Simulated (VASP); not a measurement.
YN:

```
Y N
1.0
     0.00000    2.63372    2.63372
     2.63372    0.00000    2.63372
     2.63372    2.63372    0.00000
Y N
1 1
Direct
  0.00000 0.00000 0.00000
  0.25000 0.25000 0.25000
```

Base run:

```yaml
Program: VASP 6.6.1
Functional: PBE
Potentials_or_basis: VASP PAW PBE potentials, release 64 (Y_sv, N)
Cutoff: 600 eV
k_mesh: 6 × 6 × 6
Occupations: gaussian, width 0.01 eV
Spin: no spin polarisation
```

Its results: band gap on the k mesh 2.07 eV (least direct gap 2.24 eV); pressure 0.5 GPa.

Task: The run is repeated on the same cell with these changes: functional from PBE to r2SCAN; cutoff from 600 eV to 660 eV. What comes out?

Result: Band gap on the k mesh 2.52 eV (least direct gap 2.61 eV); pressure 0.0 GPa.

Caveats: the PAW data sets were made with another functional, which shifts forces and pressure a little (at least some runs).

A k mesh can miss the band edges.

Wall-clock times with 2 atoms in the input: PBE single point, 13 s; r2SCAN single point, 55 s. They ran on one MPI rank of Intel Xeon Platinum 8259CL (Skylake/Cascade Lake). The times give a sense of scale, and aren't a controlled comparison. The hosts were shared with other jobs.
